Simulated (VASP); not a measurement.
Input of a VASP 6.6.1 run:

Contents of INCAR:

```
  PREC = Accurate
  ENCUT = 520
  EDIFF = 1E-6
  ISMEAR = 0
  SIGMA = 0.1
  LREAL = F
  LASPH = T
  NELM = 80
  ALGO = Normal
  ISIF = 2
  LWAVE = F
  LCHARG = T
  GGA = PE
  LELF = T
  LVHAR = T
  NBANDS = 48
```

KPOINTS

```
regular mesh
0
Gamma
  4 4 6
```

The input POSCAR:

```
ZrSi3O8
1.0
    3.6274558100     -5.1299972000      0.0000000000
    3.6274558100      5.1299972000      0.0000000000
    0.0000000000      0.0000000000      3.6274558100
Zr Si O
1 3 8
Direct
    0.5000000000      0.5000000000      0.5000000000
    0.0000000000      0.5000000000      0.0000000000
    0.0000000000      0.0000000000      0.5000000000
    0.5000000000      0.0000000000      0.0000000000
    0.8750000000      0.6250000000      0.5000000000
    0.8750000000      0.1250000000      0.0000000000
    0.3750000000      0.6250000000      0.0000000000
    0.3750000000      0.1250000000      0.5000000000
    0.6250000000      0.8750000000      0.5000000000
    0.6250000000      0.3750000000      0.0000000000
    0.1250000000      0.8750000000      0.0000000000
    0.1250000000      0.3750000000      0.5000000000
```

Potentials or basis: VASP PAW PBE potentials, release 64 (Zr_sv, Si, O).

The run is started by

```console
$ cat potpaw_PBE.64/Zr_sv/POTCAR potpaw_PBE.64/Si/POTCAR potpaw_PBE.64/O/POTCAR > POTCAR
$ mpirun -np 1 vasp_std > vasp.out
```

(1) Predict the pressure.

(2) What does it give for the largest force?

Answers

(1) -30.7 GPa.

(2) 1.479 eV/Å.

Caveat: the cell stands under tension; forces of over 1 eV/Å act on the atoms, so gaps and moduli don't describe the material at rest.

Timing: the PBE single point behind this (12 atoms in its input) took 3.2 min (wall time) on one MPI rank of Intel Xeon Platinum 8488C (Sapphire Rapids). The host was shared, so the time is rough.
